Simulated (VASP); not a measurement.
# NiSO in VASP: notebook

The runs below take NiSO through relaxation of cell and atoms, with PBE, PBEsol, LDA.

Program: VASP 6.6.1. These are calculated values, not measurements. Logs are shortened: lines on timing, memory, paths and dates and some standing lists are left out, and cuts for length are marked.

## 1. The cell of the first run

The cell holds a slab with vacuum, 3 atoms: a = 3.033 Å, b = 3.033 Å, c = 18.000 Å, α = 90.00°, β = 90.00°, γ = 120.00°.

## 2. Relaxation of cell and atoms, PBE

The input, INCAR:

```
  PREC = Accurate
  ENCUT = 700
  EDIFF = 1E-7
  ISMEAR = -1
  SIGMA = 0.02
  LREAL = F
  LASPH = T
  NELM = 120
  ALGO = Normal
  ISIF = 3
  LWAVE = F
  LCHARG = F
  LDIPOL = T
  IDIPOL = 3
  DIPOL = 0.5 0.5 0.500
  GGA = PE
  IBRION = 2
  NSW = 80
  EDIFFG = -0.005
  GGA_COMPAT = F
  NELMIN = 4
  NELMDL = -8
  LATTICE_CONSTRAINTS = .TRUE. .TRUE. .FALSE.
```

The input, KPOINTS:

```
regular mesh
0
Gamma
  12 12 1
```

The input, POSCAR:

```
NiSO
1.0
    3.0327224000      0.0000000000      0.0000000000
   -1.5163612000      2.6264146410      0.0000000000
    0.0000000000      0.0000000000     18.0000000000
Ni O S
1 1 1
Direct
    0.0000000000      0.0000000000      0.5000000000
    0.3333333333      0.6666666667      0.5684616911
    0.6666666667      0.3333333333      0.4315383089
```

Potentials or basis: VASP PAW PBE potentials, release 64 (Ni, O, S).

The run is started by

```console
> cat potpaw_PBE.64/Ni/POTCAR potpaw_PBE.64/O/POTCAR potpaw_PBE.64/S/POTCAR > POTCAR
> mpirun -np 1 vasp_std > vasp.out
```

OUTCAR:

```text
PREC = Accurate
   ENCUT = 700
   EDIFF = 1E-7
   ISMEAR = -1
   LREAL = F
   LASPH = T
   NELM = 120
   ISIF = 3
   GGA = PE
   IBRION = 2
   NSW = 80
   EDIFFG = -0.005
   NELMIN = 4
   NELMDL = -8

 ion  position               nearest neighbor table
   1  0.000  0.000  0.500-   2 2.14   3 2.14   2 2.14   3 2.14   3 2.14   2 2.14
   2  0.333  0.667  0.568-   1 2.14   1 2.14   1 2.14
   3  0.667  0.333  0.432-   1 2.14   1 2.14   1 2.14

  LATTYP: Found a hexagonal cell.
 ALAT       =     3.0327224000
 C/A-ratio  =     5.9352613348

  Lattice vectors:

 A1 = (   3.0327224000,   0.0000000000,   0.0000000000)
 A2 = (  -1.5163612000,   2.6264146410,   0.0000000000)
 A3 = (   0.0000000000,   0.0000000000,  18.0000000000)

Analysis of symmetry for initial positions (statically):
=====================================================================
 Subroutine PRICEL returns:
 Original cell was already a primitive cell.

 Routine SETGRP: Setting up the symmetry group for a
 hexagonal supercell.

 Subroutine GETGRP returns: Found  6 space group operations
 (whereof  6 operations were pure point group operations)
 out of a pool of 24 trial point group operations.

The static configuration has the point symmetry C_3v.

Analysis of symmetry for dynamics (positions and initial velocities):
=====================================================================
 Subroutine PRICEL returns:
 Original cell was already a primitive cell.

 Routine SETGRP: Setting up the symmetry group for a
 hexagonal supercell.

 Subroutine GETGRP returns: Found  6 space group operations
 (whereof  6 operations were pure point group operations)
 out of a pool of 24 trial point group operations.

The dynamic configuration has the point symmetry C_3v.

 Subroutine INISYM returns: Found  6 space group operations
 (whereof  6 operations are pure point group operations),
 and found     1 'primitive' translations

----------------------------------------------------------------------------------------

                                     Primitive cell

  volume of cell :     143.3734

  direct lattice vectors                    reciprocal lattice vectors
     3.032722400  0.000000000  0.000000000     0.329736741  0.190373596  0.000000000
    -1.516361200  2.626414641  0.000000000     0.000000000  0.380747192  0.000000000
     0.000000000  0.000000000 18.000000000     0.000000000  0.000000000  0.055555556

  length of vectors
     3.032722400  3.032722400 18.000000000     0.380747192  0.380747192  0.055555556

  position of ions in fractional coordinates (direct lattice)
     0.000000000  0.000000000  0.500000000
     0.333333333  0.666666667  0.568461691
     0.666666667  0.333333333  0.431538309

  ion indices of the primitive-cell ions
   primitive index   ion index
                 1           1
                 2           2
                 3           3

----------------------------------------------------------------------------------------

 KPOINTS: regular mesh

Automatic generation of k-mesh.
 Grid dimensions read from file:
 generate k-points for:   12   12    1

 Generating k-lattice:

  Cartesian coordinates                     Fractional coordinates (reciprocal lattice)
     0.027478062  0.015864466  0.000000000     0.083333333  0.000000000  0.000000000
     0.000000000  0.031728933  0.000000000     0.000000000  0.083333333  0.000000000
     0.000000000  0.000000000  0.055555556     0.000000000  0.000000000  1.000000000

  Length of vectors
     0.031728933  0.031728933  0.055555556

  Shift w.r.t. Gamma in fractional coordinates (k-lattice)
     0.000000000  0.000000000  0.000000000

 Subroutine IBZKPT returns following result:
 ===========================================

 Found     19 irreducible k-points:

 Following reciprocal coordinates:
            Coordinates               Weight
  0.000000  0.000000  0.000000      1.000000
  0.083333  0.000000  0.000000      6.000000
  0.166667  0.000000  0.000000      6.000000
  0.250000 -0.000000  0.000000      6.000000
  0.333333 -0.000000  0.000000      6.000000
  0.416667 -0.000000  0.000000      6.000000
[... 11 lines left out ...]
  0.333333  0.250000  0.000000     12.000000
  0.333333  0.333333  0.000000      2.000000
   k-points           NKPTS =     19   k-points in BZ     NKDIM =     19   number of bands    NBANDS=     15
   number of dos      NEDOS =    301   number of ions     NIONS =      3
   total plane-waves  NPLWV = 125440
   dimension x,y,z NGX =    28 NGY =   28 NGZ =  160
   dimension x,y,z NGXF=    56 NGYF=   56 NGZF=  320
   ions per type =               1   1   1
   NGX,Y,Z   is equivalent  to a cutoff of  15.35, 15.35, 14.78 a.u.
   NGXF,Y,Z  is equivalent  to a cutoff of  30.70, 30.70, 29.55 a.u.
 SYSTEM =  unknown system
   PREC   = accura    normal or accurate (medium, high low for compatibility)
   ISTART =      0    job   : 0-new  1-cont  2-samecut
   ICHARG =      2    charge: 1-file 2-atom 10-const
   ISPIN  =      1    spin polarized calculation?
   LNONCOLLINEAR =      F non collinear calculations
   LSORBIT =      F    spin-orbit coupling
   LASPH  =      T    aspherical Exc in radial PAW
   ENCUT  =  700.0 eV  51.45 Ry    7.17 a.u.   6.54  6.54 38.83*2*pi/ulx,y,z
   NELM   =    120;   NELMIN=  4; NELMDL= -8     # of ELM steps
   EDIFF  = 0.1E-06   stopping-criterion for ELM
   LREAL  =      F    real-space projection
   EDIFFG = -.5E-02   stopping-criterion for IOM
   NSW    =     80    number of steps for IOM
   IBRION =      2    ionic relax: 0-MD 1-quasi-New 2-CG
   NFREE  =      1    steps in history (QN), initial steepest desc. (CG)
   ISIF   =      3    stress and relaxation
   ISYM   =      2    0-nonsym 1-usesym 2-fastsym
   POTIM  = 0.5000    time-step for ionic-motion
   TEBEG  =    0.0;   TEEND  =   0.0 temperature during run
   PSTRESS=    0.0 pullay stress
   NELECT =      22.0000    total number of electrons
   NUPDOWN=      -1.0000    fix difference up-down
   EMIN   =  10.00;   EMAX   =-10.00  energy-range for DOS
   EFERMI =   0.00;   METHOD = LEGACY
   ISMEAR =    -1;   SIGMA  =   0.02  broadening in eV -4-tet -1-fermi 0-gaus
   EFERMI_NEDOS =   21; number of points for ismear=-14 and -15
   IALGO  =     38    algorithm
   IMIX   =      4    mixing-type and parameters
     AMIX     =   0.40;   BMIX     =  1.00
     AMIX_MAG =   1.60;   BMIX_MAG =  1.00
  volume/ion in A,a.u.               =      47.79       322.51
  Fermi-wavevector in a.u.,A,eV,Ry     =   0.876448  1.656247 10.451470  0.768161
  Thomas-Fermi vector in A             =   1.996260
   LORBIT       =      0    0 simple, 1 ext, 2 COOP (PROOUT), +10 PAW based schemes
   GGA     = PE    functional components
   LHFCALC =     F    Hartree Fock is set to
   AEXX    =    0.0000 exact exchange contribution
   IVDW    =     0    specifies the selected vdW correction
   LEPSILON=     F    determine dielectric tensor
   LRPA    =     F    only Hartree local field effects (RPA)
 conjugate gradient relaxation of ions
 non-spin polarized calculation
  energy-cutoff  :      700.00
  volume of cell :      143.37
 maximum number of plane-waves:      6103
 NGX is ok and might be reduce to    28
   NGX = 13   NGY = 13   NGZ = 77

--------------------------------------- Ionic step        1  -------------------------------------------

 number of electron      21.9999999 magnetization

 Free energy of the ion-electron system (eV)
  ---------------------------------------------------
  ext. energy  EPLUGINS =         0.00000000
  ---------------------------------------------------
  free energy    TOTEN  =       -14.92972245 eV

  energy without entropy =      -14.92972160  energy(sigma->0) =      -14.92972202

------------------------ aborting loop because EDIFF is reached ----------------------------------------

  FORCE on cell =-STRESS in cart. coord.  units (eV):
  Direction    XX          YY          ZZ          XY          YZ          ZX
  --------------------------------------------------------------------------------------
  -------------------------------------------------------------------------------------
  Total        0.0750152      0.0750152     -3.5454740      0.0000000      0.0000000      0.0000000
  in kB        0.8382840      0.8382840    -39.6201791      0.0000000      0.0000000      0.0000000
  external PRESSURE =     -12.6478703 kB  Pullay stress =       0.0000000 kB
[... 92 lines left out ...]
  FREE ENERGIE OF THE ION-ELECTRON SYSTEM (eV)
  ---------------------------------------------------
  free  energy   TOTEN  =       -15.3936202868 eV

  energy  without entropy=      -15.3933048002  energy(sigma->0) =      -15.39346254

[... ionic steps 4 to 17 ...]

--------------------------------------- Ionic step       18  -------------------------------------------

 number of electron      22.0000000 magnetization

------------------------ aborting loop because EDIFF is reached ----------------------------------------
[... 69 lines left out ...]
--------------------------------------- Ionic step       20  -------------------------------------------

 number of electron      22.0000000 magnetization

 dipolmoment           0.000000      0.000000      0.112442 electrons x Angstroem

 Free energy of the ion-electron system (eV)
  ---------------------------------------------------
  ext. energy  EPLUGINS =         0.00000000
  ---------------------------------------------------
  free energy    TOTEN  =       -15.48017745 eV

  energy without entropy =      -15.48017401  energy(sigma->0) =      -15.48017573

 E-fermi :  -3.5505     XC(G=0):  -3.4223

 val. band max:       -3.7538134411   @ k =   0.1667   0.0833   0.0000
 cond. band min:      -3.3880045721   @ k =   0.3333   0.3333   0.0000
 fundamental gap:      0.3658088690
 Fermi energy:        -3.5505315082

 k-point     1 :       0.0000    0.0000    0.0000
  band No.  band energies     occupation
      1     -21.3194      2.00000
      2     -17.7884      2.00000
      3      -8.7862      2.00000
      4      -8.2192      2.00000
      5      -8.2192      2.00000
      6      -5.9082      2.00000
      7      -5.9082      2.00000
      8      -5.3650      2.00000
      9      -4.0479      2.00000
     10      -3.9474      2.00000
     11      -3.9474      2.00000
     12      -1.4004      0.00000
     13      -1.4004      0.00000
     14       1.2286      0.00000
[... 313 lines left out ...]
      4      -9.0554      2.00000
      5      -8.1124      2.00000
      6      -6.9767      2.00000
      7      -6.5590      2.00000
      8      -6.4595      2.00000
      9      -5.2761      2.00000
     10      -5.0223      2.00000
     11      -4.4801      2.00000
     12      -3.3880      0.00059
     13      -1.9025      0.00000
     14       4.3933      0.00000
     15       5.0740      0.00000

------------------------ aborting loop because EDIFF is reached ----------------------------------------

 vacuum level on the upper side and lower side of the slab       (xc-potential included)         1.177        -1.222

  FORCE on cell =-STRESS in cart. coord.  units (eV):
  Direction    XX          YY          ZZ          XY          YZ          ZX
  --------------------------------------------------------------------------------------
  -------------------------------------------------------------------------------------
  Total       -0.0032519     -0.0032519     -0.0442159      0.0000000     -0.0000000      0.0000000
  in kB       -0.0349930     -0.0349930     -0.4757953      0.0000000     -0.0000000      0.0000000
  external PRESSURE =      -0.1819271 kB  Pullay stress =       0.0000000 kB
[... 18 lines left out ...]
  FREE ENERGIE OF THE ION-ELECTRON SYSTEM (eV)
  ---------------------------------------------------
  free  energy   TOTEN  =       -15.4801774499 eV

  energy  without entropy=      -15.4801740149  energy(sigma->0) =      -15.48017573

 reached required accuracy - stopping structural energy minimisation

 vacuum level on the upper side and lower side of the slab         4.254         1.793
```

Wall time 13 min (1 thread of Intel Xeon 6975P-C (Granite Rapids), shared host); peak memory 0.42 GiB.

What came out:

```yaml
Free_energy: -15.4802 eV
Relaxed_cell: a = 3.091 Å, b = 3.091 Å, c = 18.000 Å, α = 90.00°, β = 90.00°, γ = 120.00°
Space_group_after_relaxing_to_0.1_Å: P3m1 (No. 156)
Energy_gained_by_relaxing: 183.5 meV/atom
Ionic_steps: 20
Largest_force_after_relaxing: 0.003 eV/Å
Band_gap_on_the_k_mesh: 0.37 eV (least direct gap 0.90 eV)
```

Forces in eV/Å, atoms in the order of the input:
```
Ni   0.000  0.000 -0.003
O    0.000  0.000  0.000
S    0.000  0.000  0.003
```

Step by step:
| step | energy change (eV) | largest force (eV/Å) | pressure (GPa) | volume (Å³) |
| --- | --- | --- | --- | --- |
| 1 | 0.0000 | 3.2304 | -1.26 | 143.37 |
| 2 | -0.4610 | 1.0828 | -1.08 | 143.72 |
| 3 | -0.4639 | 1.0282 | -1.16 | 143.70 |
| 4 | -0.5060 | 0.3786 | 0.68 | 141.17 |
| 5 | -0.5060 | 0.3838 | 0.60 | 141.27 |
| 6 | -0.5380 | 0.1541 | 0.37 | 144.69 |
| 7 | -0.5431 | 0.3899 | 0.27 | 146.62 |
| 8 | -0.5481 | 0.1870 | -0.42 | 149.92 |
| 9 | -0.5495 | 0.1263 | -0.22 | 148.86 |
| 10 | -0.5495 | 0.1299 | -0.20 | 148.80 |
| 11 | -0.5502 | 0.0654 | 0.04 | 148.44 |
| 12 | -0.5503 | 0.0422 | -0.01 | 148.53 |
| 13 | -0.5504 | 0.0088 | 0.01 | 148.61 |
| 14 | -0.5504 | 0.0109 | 0.01 | 148.63 |
| 15 | -0.5504 | 0.0156 | 0.03 | 148.64 |
| 16 | -0.5504 | 0.0145 | -0.03 | 148.95 |
| 17 | -0.5504 | 0.0140 | -0.03 | 148.92 |
| 18 | -0.5504 | 0.0136 | -0.03 | 148.88 |
| 19 | -0.5505 | 0.0052 | -0.01 | 148.89 |
| 20 | -0.5505 | 0.0033 | -0.02 | 148.89 |

Final structure:
```cif
data_structure
_symmetry_space_group_name_H-M 'P 1'
_symmetry_Int_Tables_number 1
_cell_length_a 3.0905
_cell_length_b 3.0905
_cell_length_c 18.0000
_cell_angle_alpha 90.000
_cell_angle_beta 90.000
_cell_angle_gamma 120.000
_cell_volume 148.89
loop_
_atom_site_label
_atom_site_type_symbol
_atom_site_fract_x
_atom_site_fract_y
_atom_site_fract_z
_atom_site_occupancy
Ni1 Ni 0.00000 0.00000 0.50633 1
O1 O 0.33333 0.66667 0.55607 1
S1 S 0.66667 0.33333 0.43760 1
```

Caveat: the relaxation moved the vacuum too, so the length across it says nothing of the material; the run has no spin polarisation.

[end of part 1 of 2]
